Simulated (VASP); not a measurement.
Wanted: the native input for a VASP 6.6.1 run.

- Task: single point
- Functional: PBE
- Potentials or basis: VASP PAW PBE potentials, release 64 (Tb_3, S), 4f in core
- Cutoff: 500 eV
- k mesh: 4 × 4 × 4
- Occupations: gaussian, width 0.1 eV
- Spin: no spin polarisation
- Dipole correction: no
- Mended: yes
- Further INCAR settings: ALGO = Normal; EDIFF = 1e-06; NBANDS = 29

The structure of Tb4S lies in POSCAR:

```
Tb4S
1.0
   -3.2979452861      3.2979452861      3.2979452861
    3.2979452861     -3.2979452861      3.2979452861
    3.2979452861      3.2979452861     -3.2979452861
Tb S
4 1
Direct
    0.0000000000      0.0000000000      0.4999010159
    0.4999010159      0.0000000000      0.0000000000
    0.0000000000      0.4999010159      0.0000000000
    0.5000989841      0.5000989841      0.5000989841
    0.0000000000      0.0000000000      0.0000000000
```

The cell was built from a structure type or drawn by symmetry, and may not be a known phase.

These files were run (other wordings do the same):

INCAR

```
PREC     = Accurate       # precision mode
ENCUT    = 500            # plane-wave cutoff, eV
EDIFF    = 1E-6           # SCF threshold, eV
ISMEAR   = 0              # smearing method
SIGMA    = 0.1            # smearing width, eV
LREAL    = F              # projectors in reciprocal space
LASPH    = T              # aspherical terms in the spheres
NELM     = 200            # most SCF steps
ALGO     = Normal         # electronic algorithm
ISIF     = 2              # what is computed and relaxed
LWAVE    = F              # write WAVECAR
LCHARG   = F              # write CHGCAR
GGA      = PE             # functional
NBANDS   = 29             # bands
GGA_COMPAT= F            
LMAXMIX  = 6              # l up to which the mixer works
```

KPOINTS

```
Automatic mesh
0
Gamma
  4 4 4
```

Potentials or basis: VASP PAW PBE potentials, release 64 (Tb_3, S), 4f in core.

Launch:

```sh
$ cat potpaw_PBE.64/Tb_3/POTCAR potpaw_PBE.64/S/POTCAR > POTCAR
$ mpirun -np 1 vasp_std > vasp.out
```

It gave:

The pressure is 0.3 GPa and the band gap on the k mesh is zero (bands 21 and 22 overlap by 0.90 eV).

Caveat: spin-orbit coupling is left out, which moves the levels of the heavy elements; the 4f electrons are frozen in the core, so they carry no moment and show no levels; the run has no spin polarisation.

It took 60 s on 1 thread of Intel(R) Xeon(R) Platinum 8375C CPU @ 2.90GHz (Ice Lake), with other jobs on the host, peak memory 0.24 GiB.
